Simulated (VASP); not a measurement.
# RaSe (F-43m) in VASP: single point with PBE

Aim: the single point of RaSe with PBE.

Everything below comes from runs of VASP 6.6.1. Logs are shortened: lines on timing, memory, paths and dates and some standing lists are left out, and cuts for length are marked.

## Step 1: The cell of the first run

It takes space group F-43m (No. 216, cubic). The conventional cell has a = 7.529 Å, b = 7.529 Å, c = 7.529 Å, α = 90.00°, β = 90.00°, γ = 90.00°. Ra (site symmetry -43m) has 4 Se at 3.26 Å within 4.3 Å. Se (site symmetry -43m) has 4 Ra at 3.26 Å within 4.3 Å.

## Step 2: Single point, PBE

POSCAR

```
RaSe
1.0
    0.0000000000      3.7645296017      3.7645296017
    3.7645296017      0.0000000000      3.7645296017
    3.7645296017      3.7645296017      0.0000000000
Ra Se
1 1
Direct
    0.0000000000      0.0000000000      0.0000000000
    0.2500000000      0.2500000000      0.2500000000
```

INCAR.step1

```
SYSTEM = RaSe
ALGO     = Normal         ! electronic algorithm
EDIFF    = 1E-7           ! SCF threshold, eV
ENCUT    = 520            ! plane-wave cutoff, eV
GGA      = PE             ! functional
ISIF     = 2              ! what is computed and relaxed
ISMEAR   = 0              ! smearing method
LASPH    = .TRUE.         ! aspherical terms in the spheres
LCHARG   = .TRUE.         ! write CHGCAR
LREAL    = .FALSE.        ! projectors in reciprocal space
LWAVE    = .FALSE.        ! write WAVECAR
NBANDS   = 15             ! bands
NELM     = 100            ! most SCF steps
PREC     = Accurate       ! precision mode
SIGMA    = 0.05           ! smearing width, eV
```

KPOINTS.step1

```
k-points
0
G
  8 8 8
  0 0 0
```

INCAR.step2

```
SYSTEM = RaSe
ALGO     = Normal         ! electronic algorithm
EDIFF    = 1E-7           ! SCF threshold, eV
ENCUT    = 520            ! plane-wave cutoff, eV
GGA      = PE             ! functional
ICHARG   = 11             ! starting density
ISIF     = 2              ! what is computed and relaxed
ISMEAR   = -5             ! smearing method
LASPH    = .TRUE.         ! aspherical terms in the spheres
LCHARG   = .FALSE.        ! write CHGCAR
LORBIT   = 10             ! projections on sites
LREAL    = .FALSE.        ! projectors in reciprocal space
LWAVE    = .FALSE.        ! write WAVECAR
NEDOS    = 1001           ! points of the DOS
NELM     = 100            ! most SCF steps
PREC     = Accurate       ! precision mode
SIGMA    = 0.05           ! smearing width, eV
```

KPOINTS.step2

```
k-points
0
G
  12 12 12
  0 0 0
```

Potentials or basis: VASP PAW PBE potentials, release 64 (Ra_sv, Se).

Run with:

```bash
$ cat potpaw_PBE.64/Ra_sv/POTCAR potpaw_PBE.64/Se/POTCAR > POTCAR
$ cp INCAR.step1 INCAR
$ cp KPOINTS.step1 KPOINTS
$ mpirun -np 1 vasp_std > vasp.out
$ cp INCAR.step2 INCAR
$ cp KPOINTS.step2 KPOINTS
$ mpirun -np 1 vasp_std > vasp.out
```

OUTCAR:

```text
SYSTEM = RaSe
   EDIFF = 1E-7
   ENCUT = 520
   GGA = PE
   ICHARG = 11
   ISIF = 2
   ISMEAR = -5
   LASPH = .TRUE.
   LORBIT = 10
   LREAL = .FALSE.
   NELM = 100
   PREC = Accurate

 ion  position               nearest neighbor table
   1  0.000  0.000  0.000-
   2  0.250  0.250  0.250-

  LATTYP: Found a face centered cubic cell.
 ALAT       =     7.5290592034

  Lattice vectors:

 A1 = (   0.0000000000,   3.7645296017,   3.7645296017)
 A2 = (   3.7645296017,   0.0000000000,   3.7645296017)
 A3 = (   3.7645296017,   3.7645296017,   0.0000000000)

Analysis of symmetry for initial positions (statically):
=====================================================================
 Subroutine PRICEL returns:
 Original cell was already a primitive cell.

 Routine SETGRP: Setting up the symmetry group for a
 face centered cubic supercell.

 Subroutine GETGRP returns: Found 24 space group operations
 (whereof 24 operations were pure point group operations)
 out of a pool of 48 trial point group operations.

The static configuration has the point symmetry T_d .

Analysis of symmetry for dynamics (positions and initial velocities):
=====================================================================
 Subroutine PRICEL returns:
 Original cell was already a primitive cell.

 Routine SETGRP: Setting up the symmetry group for a
 face centered cubic supercell.

 Subroutine GETGRP returns: Found 24 space group operations
 (whereof 24 operations were pure point group operations)
 out of a pool of 48 trial point group operations.

The dynamic configuration has the point symmetry T_d .

 Subroutine INISYM returns: Found 24 space group operations
 (whereof 24 operations are pure point group operations),
 and found     1 'primitive' translations

----------------------------------------------------------------------------------------

                                     Primitive cell

  volume of cell :     106.6994

  direct lattice vectors                    reciprocal lattice vectors
     0.000000000  3.764529602  3.764529602    -0.132818719  0.132818719  0.132818719
     3.764529602  0.000000000  3.764529602     0.132818719 -0.132818719  0.132818719
     3.764529602  3.764529602  0.000000000     0.132818719  0.132818719 -0.132818719

  length of vectors
     5.323848819  5.323848819  5.323848819     0.230048770  0.230048770  0.230048770

  position of ions in fractional coordinates (direct lattice)
     0.000000000  0.000000000  0.000000000
     0.250000000  0.250000000  0.250000000

  ion indices of the primitive-cell ions
   primitive index   ion index
                 1           1
                 2           2

----------------------------------------------------------------------------------------

 KPOINTS: k-points

Automatic generation of k-mesh.
 Grid dimensions read from file:
 generate k-points for:   12   12   12

 Generating k-lattice:

  Cartesian coordinates                     Fractional coordinates (reciprocal lattice)
    -0.011068227  0.011068227  0.011068227     0.083333333  0.000000000  0.000000000
     0.011068227 -0.011068227  0.011068227     0.000000000  0.083333333  0.000000000
     0.011068227  0.011068227 -0.011068227     0.000000000  0.000000000  0.083333333

  Length of vectors
     0.019170731  0.019170731  0.019170731

  Shift w.r.t. Gamma in fractional coordinates (k-lattice)
     0.000000000  0.000000000  0.000000000

 TETIRR: Found    247 inequivalent tetrahedra from    10368

 Subroutine IBZKPT returns following result:
 ===========================================

 Found     72 irreducible k-points:

 Following reciprocal coordinates:
            Coordinates               Weight
  0.000000  0.000000  0.000000      1.000000
  0.083333  0.000000  0.000000      8.000000
  0.166667  0.000000  0.000000      8.000000
  0.250000  0.000000  0.000000      8.000000
  0.333333  0.000000  0.000000      8.000000
  0.416667  0.000000  0.000000      8.000000
[... 16 lines left out ...]
  0.500000  0.166667  0.000000     24.000000
 -0.416667  0.166667  0.000000     24.000000
 [... further k-points ...]
   k-points           NKPTS =     72   k-points in BZ     NKDIM =     72   number of bands    NBANDS=     12
   number of dos      NEDOS =   1001   number of ions     NIONS =      2
   total plane-waves  NPLWV =  64000
   dimension x,y,z NGX =    40 NGY =   40 NGZ =   40
   dimension x,y,z NGXF=    80 NGYF=   80 NGZF=   80
   ions per type =               1   1
   NGX,Y,Z   is equivalent  to a cutoff of  12.49, 12.49, 12.49 a.u.
   NGXF,Y,Z  is equivalent  to a cutoff of  24.98, 24.98, 24.98 a.u.
 SYSTEM =  RaSe
   PREC   = accura    normal or accurate (medium, high low for compatibility)
   ISTART =      0    job   : 0-new  1-cont  2-samecut
   ICHARG =     11    charge: 1-file 2-atom 10-const
   ISPIN  =      1    spin polarized calculation?
   LNONCOLLINEAR =      F non collinear calculations
   LSORBIT =      F    spin-orbit coupling
   LASPH  =      T    aspherical Exc in radial PAW
   ENCUT  =  520.0 eV  38.22 Ry    6.18 a.u.   9.90  9.90  9.90*2*pi/ulx,y,z
   NELM   =    100;   NELMIN=  2; NELMDL=  0     # of ELM steps
   EDIFF  = 0.1E-06   stopping-criterion for ELM
   LREAL  =      F    real-space projection
   EDIFFG = 0.1E-05   stopping-criterion for IOM
   NSW    =      0    number of steps for IOM
   IBRION =     -1    ionic relax: 0-MD 1-quasi-New 2-CG
   NFREE  =      0    steps in history (QN), initial steepest desc. (CG)
   ISIF   =      2    stress and relaxation
   ISYM   =      2    0-nonsym 1-usesym 2-fastsym
   POTIM  = 0.5000    time-step for ionic-motion
   TEBEG  =    0.0;   TEEND  =   0.0 temperature during run
   PSTRESS=    0.0 pullay stress
   NELECT =      16.0000    total number of electrons
   NUPDOWN=      -1.0000    fix difference up-down
   EMIN   =  10.00;   EMAX   =-10.00  energy-range for DOS
   EFERMI =   0.00;   METHOD = LEGACY
   ISMEAR =    -5;   SIGMA  =   0.05  broadening in eV -4-tet -1-fermi 0-gaus
   EFERMI_NEDOS =   21; number of points for ismear=-14 and -15
   IALGO  =     38    algorithm
   IMIX   =      4    mixing-type and parameters
     AMIX     =   0.40;   BMIX     =  1.00
     AMIX_MAG =   1.60;   BMIX_MAG =  1.00
  volume/ion in A,a.u.               =      53.35       360.02
  Fermi-wavevector in a.u.,A,eV,Ry     =   0.869749  1.643588 10.292317  0.756464
  Thomas-Fermi vector in A             =   1.988616
   LORBIT       =     10    0 simple, 1 ext, 2 COOP (PROOUT), +10 PAW based schemes
   GGA     = PE    functional components
   LHFCALC =     F    Hartree Fock is set to
   AEXX    =    0.0000 exact exchange contribution
   IVDW    =     0    specifies the selected vdW correction
   LEPSILON=     F    determine dielectric tensor
   LRPA    =     F    only Hartree local field effects (RPA)
 non-spin polarized calculation
 Fermi weights with tetrahedron method with Bloechl corrections
  energy-cutoff  :      520.00
  volume of cell :      106.70
 maximum number of plane-waves:      2894

 number of electron      16.0000001 magnetization

 Free energy of the ion-electron system (eV)
  ---------------------------------------------------
  ext. energy  EPLUGINS =         0.00000000
  ---------------------------------------------------
  free energy    TOTEN  =        -8.22771671 eV

  energy without entropy =       -8.22771671  energy(sigma->0) =       -8.22771671

 E-fermi :   0.2308     XC(G=0):  -6.9709

 val. band max:        0.2173566872   @ k =  -0.2500   0.5000   0.2500
 cond. band min:       2.1970012524   @ k =   0.0000   0.0000   0.0000
 fundamental gap:      1.9796445652
 Fermi energy:         0.2308073923

 k-point     1 :       0.0000    0.0000    0.0000
  band No.  band energies     occupation
      1     -28.2394      2.00000
      2     -10.1444      2.00000
      3      -9.9856      2.00000
      4      -9.9856      2.00000
      5      -9.9856      2.00000
      6      -0.3981      2.00000
      7      -0.3981      2.00000
      8      -0.3981      2.00000
      9       2.1970      0.00000
     10       5.2018      0.00000
     11       5.2018      0.00000
     12       6.6375      0.00000

 k-point     2 :       0.0833    0.0000    0.0000
  band No.  band energies     occupation
      1     -28.2391      2.00000
      2     -10.3224      2.00000
      3      -9.9881      2.00000
      4      -9.9881      2.00000
      5      -9.8043      2.00000
      6      -0.4400      2.00000
      7      -0.3813      2.00000
      8      -0.3813      2.00000
      9       2.3637      0.00000
     10       5.1173      0.00000
     11       5.1173      0.00000
     12       6.5476      0.00000

 k-point     3 :       0.1667    0.0000    0.0000
  band No.  band energies     occupation
      1     -28.2382      2.00000
      2     -10.5406      2.00000
      3      -9.9948      2.00000
      4      -9.9948      2.00000
      5      -9.5774      2.00000
      6      -0.5188      2.00000
      7      -0.3358      2.00000
      8      -0.3358      2.00000
      9       2.7941      0.00000
     10       4.9781      0.00000
     11       4.9781      0.00000
     12       6.3556      0.00000

 k-point     4 :       0.2500    0.0000    0.0000
  band No.  band energies     occupation
      1     -28.2371      2.00000
      2     -10.7277      2.00000
      3     -10.0040      2.00000
      4     -10.0040      2.00000
      5      -9.3802      2.00000
      6      -0.5644      2.00000
      7      -0.2754      2.00000
      8      -0.2754      2.00000
      9       3.3373      0.00000
     10       4.9170      0.00000
     11       4.9170      0.00000
     12       6.1181      0.00000

 k-point     5 :       0.3333    0.0000    0.0000
  band No.  band energies     occupation
      1     -28.2359      2.00000
      2     -10.8695      2.00000
      3     -10.0132      2.00000
      4     -10.0132      2.00000
      5      -9.2302      2.00000
      6      -0.5535      2.00000
      7      -0.2173      2.00000
      8      -0.2173      2.00000
      9       3.8247      0.00000
     10       4.9811      0.00000
     11       4.9811      0.00000
     12       5.5853      0.00000
[... 228 lines left out ...]
      1     -28.2359      2.00000
      2     -10.8556      2.00000
      3     -10.0359      2.00000
      4     -10.0288      2.00000
      5      -9.2022      2.00000
      6      -0.7061      2.00000
      7      -0.1565      2.00000
      8      -0.1292      2.00000
      9       3.8157      0.00000
     10       4.2866      0.00000
     11       5.5086      0.00000
     12       6.0109      0.00000

 k-point    22 :       0.4167    0.1667    0.0000
  band No.  band energies     occupation
      1     -28.2350      2.00000
      2     -10.9507      2.00000
      3     -10.0541      2.00000
      4     -10.0348      2.00000
      5      -9.0910      2.00000
      6      -0.6493      2.00000
      7      -0.1320      2.00000
      8      -0.0845      2.00000
      9       3.9940      0.00000
     10       4.4876      0.00000
     11       5.5482      0.00000
     12       5.5771      0.00000

 k-point    23 :       0.5000    0.1667    0.0000
  band No.  band energies     occupation
      1     -28.2343      2.00000
      2     -11.0038      2.00000
      3     -10.0695      2.00000
      4     -10.0357      2.00000
      5      -9.0273      2.00000
      6      -0.5675      2.00000
      7      -0.1363      2.00000
      8      -0.0718      2.00000
      9       4.0217      0.00000
     10       4.6359      0.00000
     11       5.4013      0.00000
     12       5.4786      0.00000

 k-point    24 :      -0.4167    0.1667    0.0000
  band No.  band energies     occupation
      1     -28.2343      2.00000
      2     -11.0098      2.00000
      3     -10.0772      2.00000
      4     -10.0311      2.00000
      5      -9.0189      2.00000
      6      -0.5174      2.00000
      7      -0.1561      2.00000
      8      -0.0930      2.00000
      9       4.0274      0.00000
     10       4.7971      0.00000
     11       5.0747      0.00000
     12       5.5178      0.00000

 [... further k-points ...]
[... 5 lines left out ...]
  --------------------------------------------------------------------------------------
  -------------------------------------------------------------------------------------
  Total       -0.0001361     -0.0001361     -0.0001361     -0.0000000     -0.0000000      0.0000000
  in kB       -0.0020440     -0.0020440     -0.0020440     -0.0000000     -0.0000000      0.0000000
  external PRESSURE =      -0.0020440 kB  Pullay stress =       0.0000000 kB

 VOLUME and BASIS-vectors are now :
 -----------------------------------------------------------------------------
  energy-cutoff  :      520.00
  volume of cell :      106.70
      direct lattice vectors                 reciprocal lattice vectors
     0.000000000  3.764529602  3.764529602    -0.132818719  0.132818719  0.132818719
     3.764529602  0.000000000  3.764529602     0.132818719 -0.132818719  0.132818719
     3.764529602  3.764529602  0.000000000     0.132818719  0.132818719 -0.132818719

 POSITION                                       TOTAL-FORCE (eV/Angst)
 -----------------------------------------------------------------------------------
      0.00000      0.00000      0.00000        -0.000000     -0.000000     -0.000000
      1.88226      1.88226      1.88226         0.000000      0.000000      0.000000
 -----------------------------------------------------------------------------------
    total drift:                                0.000000      0.000000      0.000000

  FREE ENERGIE OF THE ION-ELECTRON SYSTEM (eV)
  ---------------------------------------------------
  free  energy   TOTEN  =        -8.2277167069 eV

  energy  without entropy=       -8.2277167069  energy(sigma->0) =       -8.22771671

 total charge

# of ion       s       p       d       f       tot
--------------------------------------------------
    1        1.988   5.285   0.187   0.027   7.487
    2        1.437   2.431   0.003   0.000   3.871
--------------------------------------------------
tot          3.425   7.716   0.190   0.027  11.358
```

Run time: 95 s. Hardware: 1 thread of Intel Xeon Platinum 8259CL at 2.50GHz (Skylake/Cascade Lake), shared host; peak memory 0.33 GiB.

Results:

* Valence electrons inside the program's atomic spheres: Ra 7.49; Se 3.87

Levels at points of the mesh, in eV from the valence-band top:
| k point | band 6 | band 7 | band 8 | band 9 | band 10 | band 11 |
| --- | --- | --- | --- | --- | --- | --- |
| (0.00, 0.00, 0.00) | -0.62 | -0.62 | -0.62 | 1.98 | 4.98 | 4.98 |
| (0.50, 0.00, 0.00) | -0.71 | -0.38 | -0.38 | 4.11 | 4.52 | 5.05 |
| (0.50, 0.50, 0.00) | -1.16 | -0.01 | -0.01 | 3.31 | 4.25 | 6.11 |

Caveat: spin-orbit coupling is left out, which moves the levels of the heavy elements.
